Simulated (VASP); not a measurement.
# SiRu (Pm-3m) in VASP: a series of runs

Aim: see how the results for SiRu move with the level of theory and the settings. Levels: r2SCAN, revPBE. Tasks: single point.

Program: VASP 6.6.1. These are calculated values, not measurements. Logs are shortened: lines on timing, memory, paths and dates and some standing lists are left out, and cuts for length are marked.

### 1 The cell of the first run

Symmetry: Pm-3m, No. 221, cubic system. The conventional cell has a = 3.122 Å, b = 3.122 Å, c = 3.122 Å, α = 90.00°, β = 90.00°, γ = 90.00°. Si (site symmetry m-3m) has 8 Ru at 2.70 Å and 6 Si at 3.12 Å within 3.6 Å. Ru (site symmetry m-3m) has 8 Si at 2.70 Å and 6 Ru at 3.12 Å within 3.6 Å.

### 2 Single point, r2SCAN (Rh replaced by Ru, lengths x 1.009, strained)

The input, POSCAR:

```
SiRu
1.0
    3.1221514575      0.0000000000      0.0000000000
    0.0000000000      3.1221514575      0.0000000000
    0.0000000000      0.0000000000      3.1221514575
Si Ru
1 1
Direct
    0.5000000000      0.5000000000      0.5000000000
    0.0000000000      0.0000000000      0.0000000000
```

The input, INCAR.step1:

```
PREC = Accurate
ENCUT = 550
ISMEAR = 0
SIGMA = 0.1
LREAL = F
LASPH = T
NELM = 120
NBANDS = 16
GGA = PE
ALGO = Normal
EDIFF = 1E-5
LWAVE = T
LCHARG = F
GGA_COMPAT = F
```

The input, INCAR.step2:

```
PREC = Accurate
ENCUT = 550
EDIFF = 1E-6
ISMEAR = 0
SIGMA = 0.1
LREAL = F
LASPH = T
NELM = 120
ALGO = Normal
ISIF = 2
LWAVE = F
LCHARG = F
METAGGA = R2SCAN
LMIXTAU = T
NBANDS = 16
ISTART = 1
GGA_COMPAT = F
```

The input, KPOINTS:

```
regular mesh
0
Gamma
  6 6 6
```

Potentials or basis: VASP PAW PBE potentials, release 64 (Si, Ru_pv).

On the command line:

```sh
$ cat potpaw_PBE.64/Si/POTCAR potpaw_PBE.64/Ru_pv/POTCAR > POTCAR
$ cp INCAR.step1 INCAR
$ mpirun -np 1 vasp_std > vasp.out
$ cp INCAR.step2 INCAR
$ mpirun -np 1 vasp_std > vasp.out
```

OUTCAR:

```text
PREC = Accurate
   ENCUT = 550
   EDIFF = 1E-6
   ISMEAR = 0
   LREAL = F
   LASPH = T
   NELM = 120
   ISIF = 2
   METAGGA = R2SCAN
   ISTART = 1

 ion  position               nearest neighbor table
   1  0.500  0.500  0.500-   2 2.70   2 2.70   2 2.70   2 2.70   2 2.70   2 2.70   2 2.70   2 2.70

   2  0.000  0.000  0.000-   1 2.70   1 2.70   1 2.70   1 2.70   1 2.70   1 2.70   1 2.70   1 2.70

  LATTYP: Found a simple cubic cell.
 ALAT       =     3.1221514575

  Lattice vectors:

 A1 = (   3.1221514575,   0.0000000000,   0.0000000000)
 A2 = (   0.0000000000,   3.1221514575,   0.0000000000)
 A3 = (   0.0000000000,   0.0000000000,   3.1221514575)

Analysis of symmetry for initial positions (statically):
=====================================================================
 Subroutine PRICEL returns:
 Original cell was already a primitive cell.

 Routine SETGRP: Setting up the symmetry group for a
 simple cubic supercell.

 Subroutine GETGRP returns: Found 48 space group operations
 (whereof 48 operations were pure point group operations)
 out of a pool of 48 trial point group operations.

The static configuration has the point symmetry O_h .

Analysis of symmetry for dynamics (positions and initial velocities):
=====================================================================
 Subroutine PRICEL returns:
 Original cell was already a primitive cell.

 Routine SETGRP: Setting up the symmetry group for a
 simple cubic supercell.

 Subroutine GETGRP returns: Found 48 space group operations
 (whereof 48 operations were pure point group operations)
 out of a pool of 48 trial point group operations.

The dynamic configuration has the point symmetry O_h .

 Subroutine INISYM returns: Found 48 space group operations
 (whereof 48 operations are pure point group operations),
 and found     1 'primitive' translations

----------------------------------------------------------------------------------------

                                     Primitive cell

  volume of cell :      30.4342

  direct lattice vectors                    reciprocal lattice vectors
     3.122151457  0.000000000  0.000000000     0.320291957  0.000000000  0.000000000
     0.000000000  3.122151457  0.000000000     0.000000000  0.320291957  0.000000000
     0.000000000  0.000000000  3.122151457     0.000000000  0.000000000  0.320291957

  length of vectors
     3.122151457  3.122151457  3.122151457     0.320291957  0.320291957  0.320291957

  position of ions in fractional coordinates (direct lattice)
     0.500000000  0.500000000  0.500000000
     0.000000000  0.000000000  0.000000000

  ion indices of the primitive-cell ions
   primitive index   ion index
                 1           1
                 2           2

----------------------------------------------------------------------------------------

 KPOINTS: regular mesh

Automatic generation of k-mesh.
 Grid dimensions read from file:
 generate k-points for:    6    6    6

 Generating k-lattice:

  Cartesian coordinates                     Fractional coordinates (reciprocal lattice)
     0.053381993  0.000000000  0.000000000     0.166666667  0.000000000  0.000000000
     0.000000000  0.053381993  0.000000000     0.000000000  0.166666667  0.000000000
     0.000000000  0.000000000  0.053381993     0.000000000  0.000000000  0.166666667

  Length of vectors
     0.053381993  0.053381993  0.053381993

  Shift w.r.t. Gamma in fractional coordinates (k-lattice)
     0.000000000  0.000000000  0.000000000

 Subroutine IBZKPT returns following result:
 ===========================================

 Found     20 irreducible k-points:

 Following reciprocal coordinates:
            Coordinates               Weight
  0.000000  0.000000  0.000000      1.000000
  0.166667  0.000000  0.000000      6.000000
  0.333333  0.000000  0.000000      6.000000
  0.500000  0.000000  0.000000      3.000000
  0.166667  0.166667  0.000000     12.000000
  0.333333  0.166667  0.000000     24.000000
[... 12 lines left out ...]
  0.500000  0.500000  0.333333      6.000000
  0.500000  0.500000  0.500000      1.000000
   k-points           NKPTS =     20   k-points in BZ     NKDIM =     20   number of bands    NBANDS=     16
   number of dos      NEDOS =    301   number of ions     NIONS =      2
   total plane-waves  NPLWV =  13824
   dimension x,y,z NGX =    24 NGY =   24 NGZ =   24
   dimension x,y,z NGXF=    48 NGYF=   48 NGZF=   48
   ions per type =               1   1
   NGX,Y,Z   is equivalent  to a cutoff of  12.78, 12.78, 12.78 a.u.
   NGXF,Y,Z  is equivalent  to a cutoff of  25.56, 25.56, 25.56 a.u.
 SYSTEM =  unknown system
   PREC   = accura    normal or accurate (medium, high low for compatibility)
   ISTART =      1    job   : 0-new  1-cont  2-samecut
   ICHARG =      0    charge: 1-file 2-atom 10-const
   ISPIN  =      1    spin polarized calculation?
   LNONCOLLINEAR =      F non collinear calculations
   LSORBIT =      F    spin-orbit coupling
   LASPH  =      T    aspherical Exc in radial PAW
   ENCUT  =  550.0 eV  40.42 Ry    6.36 a.u.   5.97  5.97  5.97*2*pi/ulx,y,z
   NELM   =    120;   NELMIN=  2; NELMDL=  0     # of ELM steps
   EDIFF  = 0.1E-05   stopping-criterion for ELM
   LREAL  =      F    real-space projection
   EDIFFG = 0.1E-04   stopping-criterion for IOM
   NSW    =      0    number of steps for IOM
   IBRION =     -1    ionic relax: 0-MD 1-quasi-New 2-CG
   NFREE  =      0    steps in history (QN), initial steepest desc. (CG)
   ISIF   =      2    stress and relaxation
   ISYM   =      2    0-nonsym 1-usesym 2-fastsym
   POTIM  = 0.5000    time-step for ionic-motion
   TEBEG  =    0.0;   TEEND  =   0.0 temperature during run
   PSTRESS=    0.0 pullay stress
   NELECT =      18.0000    total number of electrons
   NUPDOWN=      -1.0000    fix difference up-down
   EMIN   =  10.00;   EMAX   =-10.00  energy-range for DOS
   EFERMI =   0.00;   METHOD = LEGACY
   ISMEAR =     0;   SIGMA  =   0.10  broadening in eV -4-tet -1-fermi 0-gaus
   EFERMI_NEDOS =   21; number of points for ismear=-14 and -15
   IALGO  =     38    algorithm
   IMIX   =      4    mixing-type and parameters
     AMIX     =   0.40;   BMIX     =  1.00
     AMIX_MAG =   1.60;   BMIX_MAG =  1.00
  volume/ion in A,a.u.               =      15.22       102.69
  Fermi-wavevector in a.u.,A,eV,Ry     =   1.374184  2.596832 25.693009  1.888383
  Thomas-Fermi vector in A             =   2.499634
   LORBIT       =      0    0 simple, 1 ext, 2 COOP (PROOUT), +10 PAW based schemes
   METAGGA = R2SCAN    functional components
   LHFCALC =     F    Hartree Fock is set to
   AEXX    =    0.0000 exact exchange contribution
   IVDW    =     0    specifies the selected vdW correction
   LEPSILON=     F    determine dielectric tensor
   LRPA    =     F    only Hartree local field effects (RPA)
 non-spin polarized calculation
 Gauss-broadening in eV      SIGMA  =   0.10
  energy-cutoff  :      550.00
  volume of cell :       30.43
 maximum number of plane-waves:       912
 NGX is ok and might be reduce to    24
   NGX = 11   NGY = 11   NGZ = 11

 number of electron      17.9999995 magnetization

 Free energy of the ion-electron system (eV)
  ---------------------------------------------------
  ext. energy  EPLUGINS =         0.00000000
  ---------------------------------------------------
  free energy    TOTEN  =       -34.77392306 eV

  energy without entropy =      -34.77368180  energy(sigma->0) =      -34.77380243

 E-fermi :  10.4107     XC(G=0): -13.1857

 val. band max:       10.2405957803   @ k =   0.3333   0.3333   0.3333
 cond. band min:      10.5938219539   @ k =   0.5000   0.3333   0.3333
 fundamental gap:      0.3532261735
 Fermi energy:        10.4107306106

 k-point     1 :       0.0000    0.0000    0.0000
  band No.  band energies     occupation
      1     -33.8607      2.00000
      2     -33.8607      2.00000
      3     -33.8607      2.00000
      4      -2.0827      2.00000
      5       6.2233      2.00000
      6       6.2233      2.00000
[... 8 lines left out ...]
     15      19.3767      0.00000
     16      19.4101      0.00000

 k-point     2 :       0.1667    0.0000    0.0000
  band No.  band energies     occupation
      1     -33.8960      2.00000
      2     -33.8576      2.00000
      3     -33.8576      2.00000
      4      -1.6136      2.00000
      5       6.0458      2.00000
      6       6.3953      2.00000
[... 8 lines left out ...]
     15      19.4457      0.00000
     16      21.9964      0.00000

 k-point     3 :       0.3333    0.0000    0.0000
  band No.  band energies     occupation
      1     -33.9659      2.00000
      2     -33.8514      2.00000
      3     -33.8514      2.00000
      4      -0.2991      2.00000
      5       4.5679      2.00000
      6       6.7775      2.00000
[... 8 lines left out ...]
     15      19.7167      0.00000
     16      21.8153      0.00000

 k-point     4 :       0.5000    0.0000    0.0000
  band No.  band energies     occupation
      1     -34.0007      2.00000
      2     -33.8483      2.00000
      3     -33.8483      2.00000
      4       1.0901      2.00000
      5       2.8568      2.00000
      6       6.9932      2.00000
[... 8 lines left out ...]
     15      19.4679      0.00000
     16      19.8736      0.00000
[... 248 lines left out ...]
 k-point    18 :       0.5000    0.3333    0.3333
  band No.  band energies     occupation
      1     -33.9751      2.00000
      2     -33.9391      2.00000
      3     -33.9374      2.00000
      4       2.5594      2.00000
      5       4.7007      2.00000
      6       4.8217      2.00000
[... 8 lines left out ...]
     15      18.4929      0.00000
     16      19.3945      0.00000

 k-point    19 :       0.5000    0.5000    0.3333
  band No.  band energies     occupation
      1     -33.9710      2.00000
      2     -33.9710      2.00000
      3     -33.9345      2.00000
      4       3.0913      2.00000
      5       4.5499      2.00000
      6       4.5499      2.00000
[... 8 lines left out ...]
     15      17.3114      0.00000
     16      19.3944      0.00000

 k-point    20 :       0.5000    0.5000    0.5000
  band No.  band energies     occupation
      1     -33.9669      2.00000
      2     -33.9669      2.00000
      3     -33.9669      2.00000
      4       4.2108      2.00000
      5       4.2108      2.00000
      6       4.2108      2.00000
[... 8 lines left out ...]
     15      15.3451      0.00000
     16      19.3937      0.00000

------------------------ aborting loop because EDIFF is reached ----------------------------------------

  FORCE on cell =-STRESS in cart. coord.  units (eV):
  Direction    XX          YY          ZZ          XY          YZ          ZX
  --------------------------------------------------------------------------------------
  -------------------------------------------------------------------------------------
  Total       -6.4375153     -6.4375153     -6.4375153      0.0000000     -0.0000000      0.0000000
  in kB     -338.8963990   -338.8963990   -338.8963990      0.0000000     -0.0000000      0.0000000
  external PRESSURE =    -338.8963990 kB  Pullay stress =       0.0000000 kB

 VOLUME and BASIS-vectors are now :
 -----------------------------------------------------------------------------
  energy-cutoff  :      550.00
  volume of cell :       30.43
      direct lattice vectors                 reciprocal lattice vectors
     3.122151457  0.000000000  0.000000000     0.320291957  0.000000000  0.000000000
     0.000000000  3.122151457  0.000000000     0.000000000  0.320291957  0.000000000
     0.000000000  0.000000000  3.122151457     0.000000000  0.000000000  0.320291957

 POSITION                                       TOTAL-FORCE (eV/Angst)
 -----------------------------------------------------------------------------------
      1.56108      1.56108      1.56108         0.000000      0.000000      0.000000
      0.00000      0.00000      0.00000         0.000000      0.000000      0.000000
 -----------------------------------------------------------------------------------
    total drift:                                0.000000      0.000000      0.000000

  FREE ENERGIE OF THE ION-ELECTRON SYSTEM (eV)
  ---------------------------------------------------
  free  energy   TOTEN  =       -34.7739230622 eV

  energy  without entropy=      -34.7736817996  energy(sigma->0) =      -34.77380243
```

It took 10 s on 1 thread of Intel Xeon 6975P-C (Granite Rapids), shared host; peak memory 0.15 GiB.

What came out:

```yaml
Free_energy: -34.7739 eV
Pressure: -33.9 GPa
Band_gap_on_the_k_mesh: zero (band 9 reaches 10.72 eV, above the bottom of band 10 at 10.24 eV)
```

Caveat: the cell differs from its parent crystal (Rh replaced by Ru, lengths x 1.009, strained); the PAW data sets were made with another functional, which shifts forces and pressure a little.

### 3 Single point, revPBE

The input, INCAR:

```
SYSTEM = SiRu
PREC = Accurate
ENCUT = 500
EDIFF = 1E-6
ISMEAR = 0
SIGMA = 0.1
LREAL = .FALSE.
LASPH = .TRUE.
NELM = 120
ALGO = Normal
ISIF = 2
LWAVE = .FALSE.
LCHARG = .FALSE.
GGA = RE
NBANDS = 16
GGA_COMPAT = .FALSE.
```

The input, KPOINTS:

```
Automatic mesh
0
G
  14 14 14
  0 0 0
```

POSCAR is that of step 2.

Potentials or basis: VASP PAW PBE potentials, release 64 (Si, Ru_pv).

On the command line:

```sh
$ cat potpaw_PBE.64/Si/POTCAR potpaw_PBE.64/Ru_pv/POTCAR > POTCAR
$ mpirun -np 1 vasp_std > vasp.out
```

Wall time 11 s (1 thread of Intel Xeon 6975P-C (Granite Rapids), shared host); peak memory 0.17 GiB.

It converged, with:

```
Free energy            : -14.6527 eV
Pressure               : -28.4 GPa
Band gap on the k mesh : zero (band 9 reaches 10.76 eV, above the bottom of band 10 at 9.68 eV)
```

Levels at points of the mesh, in eV from the Fermi level:
```tsv
k point	band 6	band 7	band 8	band 9	band 10	band 11	band 12	band 13
(0.00, 0.00, 0.00)	-3.71	-0.66	-0.66	-0.66	2.32	2.32	2.32	8.51
(0.50, 0.00, 0.00)	-3.00	-2.51	-2.51	-0.43	0.84	6.00	7.09	7.09
(0.50, 0.50, 0.00)	-3.49	-3.37	-1.77	-1.77	0.48	1.96	3.58	5.11
(0.50, 0.50, 0.50)	-5.51	-3.71	0.55	0.55	2.80	2.80	2.80	5.04
```

Caveat: the PAW data sets were made with another functional, which shifts forces and pressure a little.

[end of part 1 of 2]
